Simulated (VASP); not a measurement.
A run of VASP 6.6.1:

File INCAR:

```
SYSTEM = Al16PH3
PREC = Accurate
ENCUT = 400
EDIFF = 1E-6
ISMEAR = 0
SIGMA = 0.15
LREAL = .False.
LASPH = .True.
NELM = 120
ALGO = Normal
ISIF = 2
LWAVE = .False.
LCHARG = .True.
LELF = .True.
LVHAR = .True.
NBANDS = 44
GGA_COMPAT = .False.
NELMDL = -8
```

KPOINTS

```
Automatic mesh
0
Gamma
  3 3 1
  0 0 0
```

Contents of POSCAR:

```
Al16PH3
1.0
    5.7275650000      0.0000000000      0.0000000000
    0.0000000000      5.7275650000      0.0000000000
    0.0000000000      0.0000000000     17.0750000000
Al P H
16 1 3
Direct
    0.2500000000      0.2500000000      0.0585652000
    0.7500000000      0.2500000000      0.0585652000
    0.2500000000      0.7500000000      0.0585652000
    0.7500000000      0.7500000000      0.0585652000
    0.0001513324      0.0007987593      0.1748091564
    0.4999404964     -0.0013469529      0.1712917102
    0.0003327824      0.5041616870      0.1714777633
    0.5001906291      0.5005762426      0.1716295291
    0.2559796326      0.2544195479      0.2905759167
    0.7450267434      0.2546338413      0.2904258005
    0.2540918534      0.7469357401      0.2934101682
    0.7472870232      0.7469159973      0.2932091587
    0.0008776011     -0.0024341138      0.4005983765
    0.5016444376      0.0054506464      0.4045061352
    0.0005374320      0.4882842891      0.4033827760
    0.5009778560      0.4986024886      0.4082573512
    0.0071136881      0.8944036782      0.5398330007
    0.1990513397      0.7642658732      0.5704671815
    0.0122265200      1.0867190967      0.5936888951
   -0.1848213339      0.7692617217      0.5727960690
```

Potentials or basis: VASP PAW LDA potentials, release 64 (Al, P, H).

Command:

```sh
$ cat potpaw_LDA.64/Al/POTCAR potpaw_LDA.64/P/POTCAR potpaw_LDA.64/H/POTCAR > POTCAR
$ mpirun -np 1 vasp_std > vasp.out
```

Hardware: 1 thread of Intel(R) Xeon(R) Processor (Emerald Rapids), with other jobs on the host.

Problem. Estimate the wall time of this run.

Solution. Wall time 4.4 min on 1 thread of Intel(R) Xeon(R) Processor (Emerald Rapids), with other jobs on the host, peak memory 0.36 GiB. Counts: scf iterations 24, k points 5.
